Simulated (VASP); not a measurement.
# Ba3Si3N (Pm-3m) in VASP: single point with r2SCAN

Aim: the single point of Ba3Si3N with r2SCAN.

Program: VASP 6.6.1. These are calculated values, not measurements. Logs are shortened: lines on timing, memory, paths and dates and some standing lists are left out, and cuts for length are marked.

## (1) The cell of the first run

It takes space group Pm-3m (No. 221, cubic). Conventional cell: a = 5.180 Å, b = 5.180 Å, c = 5.180 Å, α = 90.00°, β = 90.00°, γ = 90.00°. Within 3.4 Å of Si (site symmetry 4/mmm) lie 2 N at 2.59 Å and 4 Ba at 2.59 Å. Within 3.4 Å of N (site symmetry m-3m) lie 6 Si at 2.59 Å. Within 3.4 Å of Ba (site symmetry 4/mmm) lie 4 Si at 2.59 Å.

## (2) Single point, r2SCAN

Contents of POSCAR:

```
Ba3Si3N
1.0
    5.1801970000      0.0000000000      0.0000000000
    0.0000000000      5.1801970000      0.0000000000
    0.0000000000      0.0000000000      5.1801970000
Si N Ba
3 1 3
Direct
    0.0000000000      0.5000000000      0.5000000000
    0.5000000000      0.0000000000      0.5000000000
    0.5000000000      0.5000000000      0.0000000000
    0.5000000000      0.5000000000      0.5000000000
    0.5000000000      0.0000000000      0.0000000000
    0.0000000000      0.5000000000      0.0000000000
    0.0000000000      0.0000000000      0.5000000000
```

Contents of INCAR.step1:

```
PREC = Accurate ; ENCUT = 660
ISMEAR = 1 ; SIGMA = 0.0357
LREAL = F ; LASPH = T
NELM = 120 ; NBANDS = 32
GGA = PE ; ALGO = Normal
EDIFF = 1E-5 ; LWAVE = T
LCHARG = F ; GGA_COMPAT = F
```

Contents of INCAR.step2:

```
PREC = Accurate ; ENCUT = 660
EDIFF = 1E-6 ; ISMEAR = 1
SIGMA = 0.0357 ; LREAL = F
LASPH = T ; NELM = 120
ALGO = Normal ; ISIF = 2
LWAVE = F ; LCHARG = F
METAGGA = R2SCAN ; LMIXTAU = T
NBANDS = 32 ; ISTART = 1
GGA_COMPAT = F
```

Contents of KPOINTS:

```
Automatic mesh
0
Gamma
  5 5 5
```

Potentials or basis: VASP PAW PBE potentials, release 64 (Si, N, Ba_sv).

On the command line:

```sh
cat potpaw_PBE.64/Si/POTCAR potpaw_PBE.64/N/POTCAR potpaw_PBE.64/Ba_sv/POTCAR > POTCAR
cp INCAR.step1 INCAR
mpirun -np 1 vasp_std > vasp.out
cp INCAR.step2 INCAR
mpirun -np 1 vasp_std > vasp.out
```

OUTCAR:

```text
PREC = Accurate
   ENCUT = 660
   EDIFF = 1E-6
   ISMEAR = 1
   LREAL = F
   LASPH = T
   NELM = 120
   ISIF = 2
   METAGGA = R2SCAN
   ISTART = 1

 ion  position               nearest neighbor table
   1  0.000  0.500  0.500-   6 2.59   7 2.59   6 2.59   7 2.59
   2  0.500  0.000  0.500-   5 2.59   7 2.59   5 2.59   7 2.59
   3  0.500  0.500  0.000-   5 2.59   6 2.59   5 2.59   6 2.59
   4  0.500  0.500  0.500-
   5  0.500  0.000  0.000-   2 2.59   3 2.59   2 2.59   3 2.59   6 3.66   7 3.66   7 3.66   6 3.66
                             6 3.66   7 3.66   7 3.66   6 3.66
   6  0.000  0.500  0.000-   1 2.59   3 2.59   1 2.59   3 2.59   5 3.66   7 3.66   5 3.66   7 3.66
                             7 3.66   7 3.66   5 3.66   5 3.66
   7  0.000  0.000  0.500-   1 2.59   2 2.59   1 2.59   2 2.59   5 3.66   6 3.66   5 3.66   6 3.66
                             6 3.66   6 3.66   5 3.66   5 3.66

  LATTYP: Found a simple cubic cell.
 ALAT       =     5.1801970000

  Lattice vectors:

 A1 = (   5.1801970000,   0.0000000000,   0.0000000000)
 A2 = (   0.0000000000,   5.1801970000,   0.0000000000)
 A3 = (   0.0000000000,   0.0000000000,   5.1801970000)

Analysis of symmetry for initial positions (statically):
=====================================================================
 Subroutine PRICEL returns:
 Original cell was already a primitive cell.

 Routine SETGRP: Setting up the symmetry group for a
 simple cubic supercell.

 Subroutine GETGRP returns: Found 48 space group operations
 (whereof 48 operations were pure point group operations)
 out of a pool of 48 trial point group operations.

The static configuration has the point symmetry O_h .

Analysis of symmetry for dynamics (positions and initial velocities):
=====================================================================
 Subroutine PRICEL returns:
 Original cell was already a primitive cell.

 Routine SETGRP: Setting up the symmetry group for a
 simple cubic supercell.

 Subroutine GETGRP returns: Found 48 space group operations
 (whereof 48 operations were pure point group operations)
 out of a pool of 48 trial point group operations.

The dynamic configuration has the point symmetry O_h .

 Subroutine INISYM returns: Found 48 space group operations
 (whereof 48 operations are pure point group operations),
 and found     1 'primitive' translations

----------------------------------------------------------------------------------------

                                     Primitive cell

  volume of cell :     139.0077

  direct lattice vectors                    reciprocal lattice vectors
     5.180197000  0.000000000  0.000000000     0.193042851  0.000000000  0.000000000
     0.000000000  5.180197000  0.000000000     0.000000000  0.193042851  0.000000000
     0.000000000  0.000000000  5.180197000     0.000000000  0.000000000  0.193042851

  length of vectors
     5.180197000  5.180197000  5.180197000     0.193042851  0.193042851  0.193042851

  position of ions in fractional coordinates (direct lattice)
     0.000000000  0.500000000  0.500000000
     0.500000000  0.000000000  0.500000000
     0.500000000  0.500000000  0.000000000
     0.500000000  0.500000000  0.500000000
     0.500000000  0.000000000  0.000000000
     0.000000000  0.500000000  0.000000000
     0.000000000  0.000000000  0.500000000

  ion indices of the primitive-cell ions
   primitive index   ion index
                 1           1
                 2           2
                 3           3
                 4           4
                 5           5
                 6           6
                 7           7

----------------------------------------------------------------------------------------

 KPOINTS: Automatic mesh

Automatic generation of k-mesh.
 Grid dimensions read from file:
 generate k-points for:    5    5    5

 Generating k-lattice:

  Cartesian coordinates                     Fractional coordinates (reciprocal lattice)
     0.038608570  0.000000000  0.000000000     0.200000000  0.000000000  0.000000000
     0.000000000  0.038608570  0.000000000     0.000000000  0.200000000  0.000000000
     0.000000000  0.000000000  0.038608570     0.000000000  0.000000000  0.200000000

  Length of vectors
     0.038608570  0.038608570  0.038608570

  Shift w.r.t. Gamma in fractional coordinates (k-lattice)
     0.000000000  0.000000000  0.000000000

 Subroutine IBZKPT returns following result:
 ===========================================

 Found     10 irreducible k-points:

 Following reciprocal coordinates:
            Coordinates               Weight
  0.000000  0.000000  0.000000      1.000000
  0.200000  0.000000  0.000000      6.000000
  0.400000  0.000000  0.000000      6.000000
  0.200000  0.200000  0.000000     12.000000
  0.400000  0.200000  0.000000     24.000000
  0.400000  0.400000  0.000000     12.000000
  0.200000  0.200000  0.200000      8.000000
  0.400000  0.200000  0.200000     24.000000
  0.400000  0.400000  0.200000     24.000000
  0.400000  0.400000  0.400000      8.000000
   k-points           NKPTS =     10   k-points in BZ     NKDIM =     10   number of bands    NBANDS=     32
   number of dos      NEDOS =    301   number of ions     NIONS =      7
   total plane-waves  NPLWV = 110592
   dimension x,y,z NGX =    48 NGY =   48 NGZ =   48
   dimension x,y,z NGXF=    96 NGYF=   96 NGZF=   96
   ions per type =               3   1   3
   NGX,Y,Z   is equivalent  to a cutoff of  15.40, 15.40, 15.40 a.u.
   NGXF,Y,Z  is equivalent  to a cutoff of  30.81, 30.81, 30.81 a.u.
 SYSTEM =  unknown system
   PREC   = accura    normal or accurate (medium, high low for compatibility)
   ISTART =      1    job   : 0-new  1-cont  2-samecut
   ICHARG =      0    charge: 1-file 2-atom 10-const
   ISPIN  =      1    spin polarized calculation?
   LNONCOLLINEAR =      F non collinear calculations
   LSORBIT =      F    spin-orbit coupling
   LASPH  =      T    aspherical Exc in radial PAW
   ENCUT  =  660.0 eV  48.51 Ry    6.96 a.u.  10.85 10.85 10.85*2*pi/ulx,y,z
   NELM   =    120;   NELMIN=  2; NELMDL=  0     # of ELM steps
   EDIFF  = 0.1E-05   stopping-criterion for ELM
   LREAL  =      F    real-space projection
   EDIFFG = 0.1E-04   stopping-criterion for IOM
   NSW    =      0    number of steps for IOM
   IBRION =     -1    ionic relax: 0-MD 1-quasi-New 2-CG
   NFREE  =      0    steps in history (QN), initial steepest desc. (CG)
   ISIF   =      2    stress and relaxation
   ISYM   =      2    0-nonsym 1-usesym 2-fastsym
   POTIM  = 0.5000    time-step for ionic-motion
   TEBEG  =    0.0;   TEEND  =   0.0 temperature during run
   PSTRESS=    0.0 pullay stress
   NELECT =      47.0000    total number of electrons
   NUPDOWN=      -1.0000    fix difference up-down
   EMIN   =  10.00;   EMAX   =-10.00  energy-range for DOS
   EFERMI =   0.00;   METHOD = LEGACY
   ISMEAR =     1;   SIGMA  =   0.04  broadening in eV -4-tet -1-fermi 0-gaus
   EFERMI_NEDOS =   21; number of points for ismear=-14 and -15
   IALGO  =     38    algorithm
   IMIX   =      4    mixing-type and parameters
     AMIX     =   0.40;   BMIX     =  1.00
     AMIX_MAG =   1.60;   BMIX_MAG =  1.00
  volume/ion in A,a.u.               =      19.86       134.01
  Fermi-wavevector in a.u.,A,eV,Ry     =   1.140498  2.155229 17.697582  1.300736
  Thomas-Fermi vector in A             =   2.277200
   LORBIT       =      0    0 simple, 1 ext, 2 COOP (PROOUT), +10 PAW based schemes
   METAGGA = R2SCAN    functional components
   LHFCALC =     F    Hartree Fock is set to
   AEXX    =    0.0000 exact exchange contribution
   IVDW    =     0    specifies the selected vdW correction
   LEPSILON=     F    determine dielectric tensor
   LRPA    =     F    only Hartree local field effects (RPA)
 non-spin polarized calculation
 Methfessel and Paxton  Order N= 1 SIGMA  =   0.04
  energy-cutoff  :      660.00
  volume of cell :      139.01
 maximum number of plane-waves:      5377
 NGX is ok and might be reduce to    48

 number of electron      47.0000001 magnetization

 Free energy of the ion-electron system (eV)
  ---------------------------------------------------
  ext. energy  EPLUGINS =         0.00000000
  ---------------------------------------------------
  free energy    TOTEN  =       -96.99610811 eV

  energy without entropy =      -96.99609862  energy(sigma->0) =      -96.99610495

 E-fermi :   6.4648     XC(G=0): -11.1972

 val. band max:        6.4273966191   @ k =   0.2000   0.2000   0.2000
 cond. band min:       6.4854726176   @ k =   0.4000   0.2000   0.2000
 fundamental gap:      0.0580759985
 Fermi energy:         6.4647574609

 k-point     1 :       0.0000    0.0000    0.0000
  band No.  band energies     occupation
      1     -22.6641      2.00000
      2     -22.1027      2.00000
      3     -22.1027      2.00000
      4      -8.8417      2.00000
      5      -8.8417      2.00000
      6      -8.8417      2.00000
[... 24 lines left out ...]
     31       9.7745      0.00000
     32       9.7745      0.00000

 k-point     2 :       0.2000    0.0000    0.0000
  band No.  band energies     occupation
      1     -22.6173      2.00000
      2     -22.1515      2.00000
      3     -22.0986      2.00000
      4      -9.0483      2.00000
      5      -8.7510      2.00000
      6      -8.7510      2.00000
[... 24 lines left out ...]
     31       9.6645      0.00000
     32       9.7020      0.00000
[... 243 lines left out ...]
     31       8.8701      0.00000
     32       9.5168      0.00000

 k-point    10 :       0.4000    0.4000    0.4000
  band No.  band energies     occupation
      1     -22.3098      2.00000
      2     -22.2548      2.00000
      3     -22.2548      2.00000
      4      -9.6473      2.00000
      5      -9.5437      2.00000
      6      -9.5437      2.00000
[... 24 lines left out ...]
     31       8.2098      0.00000
     32      10.6426      0.00000

------------------------ aborting loop because EDIFF is reached ----------------------------------------

  FORCE on cell =-STRESS in cart. coord.  units (eV):
  Direction    XX          YY          ZZ          XY          YZ          ZX
  --------------------------------------------------------------------------------------
  -------------------------------------------------------------------------------------
  Total       30.4523224     30.4523224     30.4523224     -0.0000000     -0.0000000      0.0000000
  in kB      350.9879225    350.9879225    350.9879225     -0.0000000     -0.0000000      0.0000000
  external PRESSURE =     350.9879225 kB  Pullay stress =       0.0000000 kB

 VOLUME and BASIS-vectors are now :
 -----------------------------------------------------------------------------
  energy-cutoff  :      660.00
  volume of cell :      139.01
      direct lattice vectors                 reciprocal lattice vectors
     5.180197000  0.000000000  0.000000000     0.193042851  0.000000000  0.000000000
     0.000000000  5.180197000  0.000000000     0.000000000  0.193042851  0.000000000
     0.000000000  0.000000000  5.180197000     0.000000000  0.000000000  0.193042851

 POSITION                                       TOTAL-FORCE (eV/Angst)
 -----------------------------------------------------------------------------------
      0.00000      2.59010      2.59010         0.000000      0.000000      0.000000
      2.59010      0.00000      2.59010         0.000000      0.000000      0.000000
      2.59010      2.59010      0.00000         0.000000      0.000000      0.000000
      2.59010      2.59010      2.59010         0.000000      0.000000      0.000000
      2.59010      0.00000      0.00000         0.000000      0.000000      0.000000
      0.00000      2.59010      0.00000         0.000000      0.000000      0.000000
      0.00000      0.00000      2.59010         0.000000      0.000000      0.000000
 -----------------------------------------------------------------------------------
    total drift:                                0.000000      0.000000      0.000000

  FREE ENERGIE OF THE ION-ELECTRON SYSTEM (eV)
  ---------------------------------------------------
  free  energy   TOTEN  =       -96.9961081119 eV

  energy  without entropy=      -96.9960986225  energy(sigma->0) =      -96.99610495
```

It took 5.1 min on 1 thread of Intel Xeon 8481C, shared host; peak memory 0.39 GiB.

What came out:

| Quantity | Value |
| --- | --- |
| Free energy | -96.9961 eV |
| Pressure | 35.1 GPa |
| Band gap on the k mesh | zero (an odd number of electrons rules out a gap without spin polarisation) |

Levels at points of the mesh, in eV from the Fermi level:
| k point | band 21 | band 22 | band 23 | band 24 | band 25 | band 26 |
| --- | --- | --- | --- | --- | --- | --- |
| (0.00, 0.00, 0.00) | -1.16 | -1.16 | -1.16 | 2.34 | 2.34 | 2.34 |

Caveat: the cell stands under pressure; the PAW data sets were made with another functional, which shifts forces and pressure a little; spin-orbit coupling is left out, which moves the levels of the heavy elements; an odd number of electrons without spin polarisation forces a metal; a magnetic or distorted state may lie lower.

The gap in the log of VASP goes by the Fermi energy; the results here count the filled bands.